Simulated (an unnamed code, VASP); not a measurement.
SbH in VASP and in the unnamed code

The input INCAR:

```
ALGO = Normal
EDIFF = 1E-6
EDIFFG = -0.025
ENCUT = 600
GGA = PE
IBRION = 2
ISIF = 3
ISMEAR = 0
LASPH = T
LCHARG = F
LREAL = F
LWAVE = F
NELM = 80
NSW = 90
PREC = Accurate
SIGMA = 0.1
```

KPOINTS

```
k-points
0
Gamma
  12 12 12
```

The input POSCAR:

```
SbH
1.0
    3.1164593275      0.0000000000      0.0000000000
    0.0000000000      3.1164593275      0.0000000000
    0.0000000000      0.0000000000      3.1164593275
Sb H
1 1
Direct
    0.0000000000      0.0000000000      0.0000000000
    0.5000000000      0.5000000000      0.5000000000
```

Input for the unnamed code:

```yaml
crystal:
  lattice:
    - [3.1164593275, 0.0, 0.0]
    - [0.0, 3.1164593275, 0.0]
    - [0.0, 0.0, 3.1164593275]
  atoms:
    - { symbol: Sb, position: [0.0, 0.0, 0.0] }
    - { symbol: H, position: [0.5, 0.5, 0.5] }
basis:
  ecutwfc: 420
kpoints:
  mp_grid: { grid: [12, 12, 12] }
hamiltonian:
  xc: pbe
scf:
  occupations: { method: gaussian, width: 0.1 }
output:
  forces: true
  stress: true
  eigenvalues: true
relax:
  adjacent_minimum: "off"
  f_tol: 0.025
  max_steps: 70
  cell: { stress_tol: 0.12 }
```

Alike in both runs: task relaxation of cell and atoms; functional PBE; k mesh 12 × 12 × 12; occupations gaussian, width 0.1 eV; no spin polarisation.

```csv
,VASP,unnamed code
version,VASP 6.6.1,unnamed code
potentials or method,"VASP PAW PBE potentials, release 64 (Sb, H)","scalar-relativistic, plane waves, PAW"
plane-wave cutoff (eV),600,420
valence electrons in the cell,6,16
```

The unnamed code gave:

- gap on the k mesh at the Fermi level, each at its own relaxed structure (eV): none
- relaxed volume (Å³/atom): 14.96
- relaxed length of the cell vector where the two differ most in proportion (Å): 3.105

Problem. What did VASP give for the same quantities?

Solution. gap on the k mesh at the Fermi level, each at its own relaxed structure (eV): none; relaxed volume (Å³/atom): 14.95; relaxed length of the cell vector where the two differ most in proportion (Å): 3.104.

A gap of «none» marks a metal or a gap that the smearing closes. VASP's potentials hold 6 valence electrons a cell and the unnamed code's 16, so a difference there can come from the potentials and not from the codes.

Neither program's run includes spin-orbit coupling.

How long it took:

|  | VASP | unnamed code |
| --- | --- | --- |
| wall time | not given | 2.8 s |
| run on | 1 core | 2 threads |
| processor | AMD EPYC 9R45 (Zen 5) | Intel Xeon Platinum 8581C (Emerald Rapids) |
| launch command | `mpirun -np 1 vasp_std > vasp.out` | `dft run input.yaml --threads 2 --pin off --max-ram 5120MiB --backend cpu --events-out ev --progress --plain --runs-dir out` |

Each time is that of a single run on a host shared with other jobs, which can slow it. The unnamed code's time covers its whole relaxation, of 4 steps. The unnamed code was a development build.
